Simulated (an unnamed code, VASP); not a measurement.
# Two plane-wave programs on Ga2SnO2

```
Ga Sn O
1.0
     3.10320    0.00000    0.00000
    -1.55160    2.68745    0.00000
     0.00000    0.00000    9.66836
Ga Sn O
2 1 2
Direct
  0.66667 0.33333 0.37160
  0.33333 0.66667 0.62840
  0.00000 0.00000 0.00000
  0.33333 0.66667 0.27865
  0.66667 0.33333 0.72135
```

Alike in both runs: functional PBE; k mesh 4 × 4 × 2; occupations gaussian, width 0.15 eV; no spin polarisation.

The unnamed code relaxed the structure, and its values are those at the end. VASP's run is a single point on that final structure, the one shown.

|  | VASP | unnamed code |
| --- | --- | --- |
| version | VASP 6.6.1 | unnamed code |
| potentials or method | VASP PAW PBE potentials, release 64 (Ga_d, Sn_d, O) | scalar-relativistic, plane waves, PAW |
| plane-wave cutoff (eV) | 520 | 420 |
| valence electrons in the cell | 52 | 52 |

```tsv
	VASP	unnamed code	unnamed code less VASP
gap on the k mesh at the Fermi level (eV)	none	none	-
pressure (GPa)	0.3	0.0	-0.27
rms of the force components (eV/Å)	0.048	0.018	-0.0304
```

A gap of «none» marks a metal or a gap that the smearing closes.

The k mesh is coarse, so the values compare programs but aren't converged.

Run times:

- unnamed code: 32 s of wall time on 1 thread of an Intel Xeon Platinum 8259CL (Skylake/Cascade Lake), started by `dft run input.yaml --threads 1 --pin off --max-ram 2560MiB --backend cpu --events-out ev --progress --plain --runs-dir out`.

Each run was timed once on a shared host, so it is rough. The unnamed code's time covers its whole relaxation, of 16 steps. The unnamed code was a development build.
